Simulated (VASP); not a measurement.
## AlAs: single point with PBE

AlAs:

```
Al As
1.0
     0.00000    2.74284    2.74284
     2.74284    0.00000    2.74284
     2.74284    2.74284    0.00000
Al As
1 1
Direct
  0.00000 0.00000 0.00000
  0.25000 0.25000 0.25000
```

```json
{
  "Program": "VASP 6.6.1",
  "Task": "single point",
  "Functional": "PBE",
  "Potentials or basis": "VASP PAW PBE potentials, release 64 (Al, As)",
  "Cutoff": "500 eV",
  "k mesh": "2 × 2 × 2",
  "Occupations": "gaussian, width 0.01 eV",
  "Spin": "no spin polarisation"
}
```

* Pressure: 18.5 GPa
* Band gap on the k mesh: 1.07 eV, indirect (least direct gap 2.82 eV)

Levels at points of the mesh, in eV from the valence-band top:
```tsv
k point	band 2	band 3	band 4	band 5	band 6	band 7
(0.00, 0.00, 0.00)	0.00	0.00	0.00	2.82	4.23	4.23
(0.50, 0.00, 0.00)	-6.16	-0.93	-0.93	2.38	4.52	4.52
(0.50, 0.50, 0.00)	-5.92	-2.48	-2.48	1.07	2.12	10.94
```

It took 4.7 s on 1 thread of Intel Xeon 6975P-C (shared host), peak memory 0.15 GiB.

Caveat: the k points lie up to 0.99 Å⁻¹ apart. A k mesh can miss the band edges.
